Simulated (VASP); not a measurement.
# ZnCd2Te3 (Cmmm) in VASP: a series of runs, part 2 of 2

VASP 6.6.1. The steps go on from the part before.

## (3) Single point, r2SCAN+rVV10

This run uses another cell than the first one, of 26.88 Å³/atom.

The input, POSCAR:

```
ZnCd2Te3
1.0
    2.9894381299     -8.7680152206      0.0000000000
    2.9894381299      8.7680152206      0.0000000000
    0.0000000000      0.0000000000      3.0760124617
Zn Cd Te
1 2 3
Direct
    0.0000000000      0.0000000000      0.5000000000
    0.6692107900      0.3307892100      0.0000000000
    0.3307892100      0.6692107900      0.0000000000
    0.1607315060      0.8392684940      0.0000000000
    0.8392684940      0.1607315060      0.0000000000
    0.5000000000      0.5000000000      0.0000000000
```

The input, INCAR.step1:

```
SYSTEM = ZnCd2Te3
  ALGO = Normal
  EDIFF = 1E-5
  ENCUT = 550
  GGA = PE
  GGA_COMPAT = .FALSE.
  ISMEAR = -1
  LASPH = .TRUE.
  LCHARG = .FALSE.
  LREAL = .FALSE.
  LWAVE = .TRUE.
  NBANDS = 36
  NELM = 120
  PREC = Accurate
  SIGMA = 0.03
```

The input, INCAR.step2:

```
SYSTEM = ZnCd2Te3
  ALGO = Normal
  BPARAM = 11.95
  CPARAM = 0.0093
  EDIFF = 1E-6
  ENCUT = 550
  GGA_COMPAT = .FALSE.
  ISIF = 2
  ISMEAR = -1
  ISTART = 1
  IVDW_NL = 2
  LASPH = .TRUE.
  LCHARG = .FALSE.
  LMIXTAU = .TRUE.
  LREAL = .FALSE.
  LUSE_VDW = .TRUE.
  LWAVE = .FALSE.
  METAGGA = R2SCAN
  NBANDS = 36
  NELM = 120
  PREC = Accurate
  SIGMA = 0.03
```

The input, KPOINTS:

```
k-points
0
G
  4 4 8
  0 0 0
```

Potentials or basis: VASP PAW PBE potentials, release 64 (Zn, Cd, Te).

Launch:

```bash
> cat potpaw_PBE.64/Zn/POTCAR potpaw_PBE.64/Cd/POTCAR potpaw_PBE.64/Te/POTCAR > POTCAR
> cp INCAR.step1 INCAR
> mpirun -np 1 vasp_std > vasp.out
> cp INCAR.step2 INCAR
> mpirun -np 1 vasp_std > vasp.out
```

OUTCAR:

```text
SYSTEM = ZnCd2Te3
   BPARAM = 11.95
   EDIFF = 1E-6
   ENCUT = 550
   ISIF = 2
   ISMEAR = -1
   ISTART = 1
   IVDW_NL = 2
   LASPH = .TRUE.
   LREAL = .FALSE.
   METAGGA = R2SCAN
   NELM = 120
   PREC = Accurate

 ion  position               nearest neighbor table
   1  0.000  0.000  0.500-   4 3.21   5 3.21   4 3.21   5 3.21   6 3.36   6 3.36   6 3.36   6 3.36

   2  0.669  0.331  0.000-   6 2.97   5 2.98   4 2.99   4 2.99
   3  0.331  0.669  0.000-   6 2.97   4 2.98   5 2.99   5 2.99
   4  0.161  0.839  0.000-   3 2.98   2 2.99   2 2.99   1 3.21   1 3.21
   5  0.839  0.161  0.000-   2 2.98   3 2.99   3 2.99   1 3.21   1 3.21
   6  0.500  0.500  0.000-   2 2.97   3 2.97   1 3.36   1 3.36   1 3.36   1 3.36

  LATTYP: Found a base centered orthorhombic cell.
 ALAT       =     5.9788762598
 B/A-ratio  =     2.9329977205
 C/A-ratio  =     0.5144800340

  Lattice vectors:

 A1 = (   2.9894381299,  -8.7680152206,   0.0000000000)
 A2 = (   2.9894381299,   8.7680152206,   0.0000000000)
 A3 = (   0.0000000000,   0.0000000000,   3.0760124617)

Analysis of symmetry for initial positions (statically):
=====================================================================
 Subroutine PRICEL returns:
 Original cell was already a primitive cell.

 Routine SETGRP: Setting up the symmetry group for a
 base centered orthorhombic supercell.

 Subroutine GETGRP returns: Found  8 space group operations
 (whereof  8 operations were pure point group operations)
 out of a pool of  8 trial point group operations.

The static configuration has the point symmetry D_2h.

Analysis of symmetry for dynamics (positions and initial velocities):
=====================================================================
 Subroutine PRICEL returns:
 Original cell was already a primitive cell.

 Routine SETGRP: Setting up the symmetry group for a
 base centered orthorhombic supercell.

 Subroutine GETGRP returns: Found  8 space group operations
 (whereof  8 operations were pure point group operations)
 out of a pool of  8 trial point group operations.

The dynamic configuration has the point symmetry D_2h.

 Subroutine INISYM returns: Found  8 space group operations
 (whereof  8 operations are pure point group operations),
 and found     1 'primitive' translations

----------------------------------------------------------------------------------------

                                     Primitive cell

  volume of cell :     161.2534

  direct lattice vectors                    reciprocal lattice vectors
     2.989438130 -8.768015221  0.000000000     0.167255510 -0.057025448  0.000000000
     2.989438130  8.768015221  0.000000000     0.167255510  0.057025448  0.000000000
     0.000000000  0.000000000  3.076012462     0.000000000  0.000000000  0.325096212

  length of vectors
     9.263629485  9.263629485  3.076012462     0.176709670  0.176709670  0.325096212

  position of ions in fractional coordinates (direct lattice)
     0.000000000  0.000000000  0.500000000
     0.669210790  0.330789210  0.000000000
     0.330789210  0.669210790  0.000000000
     0.160731506  0.839268494  0.000000000
     0.839268494  0.160731506  0.000000000
[... 39 lines left out ...]
  0.000000  0.000000  0.000000      1.000000
  0.250000  0.000000  0.000000      4.000000
  0.500000  0.000000  0.000000      2.000000
  0.250000  0.250000  0.000000      2.000000
  0.500000  0.250000  0.000000      4.000000
 -0.250000  0.250000  0.000000      2.000000
[... 16 lines left out ...]
  0.250000  0.000000  0.375000      8.000000
  0.500000  0.000000  0.375000      4.000000
 [... further k-points ...]
   k-points           NKPTS =     35   k-points in BZ     NKDIM =     35   number of bands    NBANDS=     36
   number of dos      NEDOS =    301   number of ions     NIONS =      6
   total plane-waves  NPLWV = 124416
   dimension x,y,z NGX =    72 NGY =   72 NGZ =   24
   dimension x,y,z NGXF=   144 NGYF=  144 NGZF=   48
   ions per type =               1   2   3
   NGX,Y,Z   is equivalent  to a cutoff of  12.92, 12.92, 12.97 a.u.
   NGXF,Y,Z  is equivalent  to a cutoff of  25.84, 25.84, 25.94 a.u.
 SYSTEM =  ZnCd2Te3
   PREC   = accura    normal or accurate (medium, high low for compatibility)
   ISTART =      1    job   : 0-new  1-cont  2-samecut
   ICHARG =      0    charge: 1-file 2-atom 10-const
   ISPIN  =      1    spin polarized calculation?
   LNONCOLLINEAR =      F non collinear calculations
   LSORBIT =      F    spin-orbit coupling
   LASPH  =      T    aspherical Exc in radial PAW
   ENCUT  =  550.0 eV  40.42 Ry    6.36 a.u.  17.71 17.71  5.88*2*pi/ulx,y,z
   NELM   =    120;   NELMIN=  2; NELMDL=  0     # of ELM steps
   EDIFF  = 0.1E-05   stopping-criterion for ELM
   LREAL  =      F    real-space projection
   EDIFFG = 0.1E-04   stopping-criterion for IOM
   NSW    =      0    number of steps for IOM
   IBRION =     -1    ionic relax: 0-MD 1-quasi-New 2-CG
   NFREE  =      0    steps in history (QN), initial steepest desc. (CG)
   ISIF   =      2    stress and relaxation
   ISYM   =      2    0-nonsym 1-usesym 2-fastsym
   POTIM  = 0.5000    time-step for ionic-motion
   TEBEG  =    0.0;   TEEND  =   0.0 temperature during run
   PSTRESS=    0.0 pullay stress
   NELECT =      54.0000    total number of electrons
   NUPDOWN=      -1.0000    fix difference up-down
   EMIN   =  10.00;   EMAX   =-10.00  energy-range for DOS
   EFERMI =   0.00;   METHOD = LEGACY
   ISMEAR =    -1;   SIGMA  =   0.03  broadening in eV -4-tet -1-fermi 0-gaus
   EFERMI_NEDOS =   21; number of points for ismear=-14 and -15
   IALGO  =     38    algorithm
   IMIX   =      4    mixing-type and parameters
     AMIX     =   0.40;   BMIX     =  1.00
     AMIX_MAG =   1.60;   BMIX_MAG =  1.00
  volume/ion in A,a.u.               =      26.88       181.37
  Fermi-wavevector in a.u.,A,eV,Ry     =   1.136850  2.148335 17.584544  1.292428
  Thomas-Fermi vector in A             =   2.273555
   LORBIT       =      0    0 simple, 1 ext, 2 COOP (PROOUT), +10 PAW based schemes
   METAGGA = R2SCAN    functional components
   LHFCALC =     F    Hartree Fock is set to
   AEXX    =    0.0000 exact exchange contribution
   IVDW_NL    =     2    kernel type
   BPARAM     =11.9500
   IVDW    =     0    specifies the selected vdW correction
   LEPSILON=     F    determine dielectric tensor
   LRPA    =     F    only Hartree local field effects (RPA)
 non-spin polarized calculation
  energy-cutoff  :      550.00
  volume of cell :      161.25
 maximum number of plane-waves:      4754
 NGX is ok and might be reduce to    72
   NGX = 35   NGY = 35   NGZ = 11

 number of electron      53.9999983 magnetization

 Free energy of the ion-electron system (eV)
  ---------------------------------------------------
  ext. energy  EPLUGINS =         0.00000000
  ---------------------------------------------------
  free energy    TOTEN  =      -123.62991230 eV

  energy without entropy =     -123.62200952  energy(sigma->0) =     -123.62596091

 E-fermi :   4.8985     XC(G=0): -10.4246

 val. band max:        4.8927238028   @ k =   0.2500   0.2500   0.0000
 cond. band min:       4.9231560135   @ k =   0.5000   0.0000   0.5000
 fundamental gap:      0.0304322108
 Fermi energy:         4.8985212961

 k-point     1 :       0.0000    0.0000    0.0000
  band No.  band energies     occupation
      1      -8.7036      2.00000
      2      -8.2303      2.00000
      3      -7.8700      2.00000
      4      -4.9980      2.00000
      5      -4.9819      2.00000
      6      -4.4521      2.00000
[... 925 lines left out ...]
     35       9.6545      0.00000
     36      10.0046      0.00000

 [... further k-points ...]

------------------------ aborting loop because EDIFF is reached ----------------------------------------

  FORCE on cell =-STRESS in cart. coord.  units (eV):
  Direction    XX          YY          ZZ          XY          YZ          ZX
  --------------------------------------------------------------------------------------
  -------------------------------------------------------------------------------------
  Total        0.3145338      0.3185806      0.2592745      0.0000000      0.0000000      0.0000000
  in kB        3.1251358      3.1653439      2.5760928      0.0000000      0.0000000      0.0000000
  external PRESSURE =       2.9555242 kB  Pullay stress =       0.0000000 kB

 VOLUME and BASIS-vectors are now :
 -----------------------------------------------------------------------------
  energy-cutoff  :      550.00
  volume of cell :      161.25
      direct lattice vectors                 reciprocal lattice vectors
     2.989438130 -8.768015221  0.000000000     0.167255510 -0.057025448  0.000000000
     2.989438130  8.768015221  0.000000000     0.167255510  0.057025448  0.000000000
     0.000000000  0.000000000  3.076012462     0.000000000  0.000000000  0.325096212

 POSITION                                       TOTAL-FORCE (eV/Angst)
 -----------------------------------------------------------------------------------
      0.00000      0.00000      1.53801         0.000000      0.000000      0.000000
      2.98944     -2.96729      0.00000         0.000000     -0.000824      0.000000
      2.98944      2.96729      0.00000         0.000000      0.000824      0.000000
      2.98944      5.94942      0.00000         0.000000      0.015329     -0.000000
      2.98944     -5.94942      0.00000         0.000000     -0.015329      0.000000
      2.98944      0.00000      0.00000         0.000000      0.000000      0.000000
 -----------------------------------------------------------------------------------
    total drift:                                0.000000      0.000000     -0.000000

  FREE ENERGIE OF THE ION-ELECTRON SYSTEM (eV)
  ---------------------------------------------------
  free  energy   TOTEN  =      -123.6299122979 eV

  energy  without entropy=     -123.6220095226  energy(sigma->0) =     -123.62596091
```

Run time: 19 min. Hardware: 1 thread of Oxide Virtual Turin-like, shared host; peak memory 0.93 GiB.

What came out:

* Free energy: -123.6299 eV
* Pressure: 0.3 GPa
* Largest force: 0.015 eV/Å
* Band gap on the k mesh: zero (bands 27 and 28 overlap by 3.43 eV)

Forces in eV/Å, atoms in the order of the input:
```
Zn   0.000  0.000  0.000
Cd   0.000 -0.001  0.000
Cd   0.000  0.001  0.000
Te   0.000  0.015  0.000
Te   0.000 -0.015  0.000
Te   0.000  0.000  0.000
```

Levels at points of the mesh, in eV from the Fermi level:
```csv
k point,band 23,band 24,band 25,band 26,band 27,band 28,band 29,band 30,band 31,band 32
"(0.00, 0.00, 0.00)",-3.20,-2.93,-2.68,-1.36,-1.34,2.75,3.27,3.53,3.77,5.41
"(0.50, 0.00, 0.00)",-3.38,-1.70,0.06,0.44,1.95,2.02,2.88,2.95,3.14,3.15
"(0.50, 0.50, 0.00)",-3.93,-3.85,-3.42,0.30,0.52,2.96,3.02,3.55,3.74,3.80
"(0.00, 0.00, 0.50)",-2.83,-2.70,-2.29,-0.97,-0.60,-0.48,0.30,1.48,1.64,2.01
"(0.50, 0.00, 0.50)",-3.13,-3.09,-1.18,-1.09,-1.09,-0.17,0.02,0.11,3.19,3.46
"(0.50, 0.50, 0.50)",-2.85,-2.13,-2.10,-1.92,-0.83,0.03,0.33,0.56,0.90,2.23
```

Caveat: the PAW data sets were made with another functional, which shifts forces and pressure a little; spin-orbit coupling is left out, which moves the levels of the heavy elements.

The gap in the log of VASP goes by the Fermi energy; the results here count the filled bands.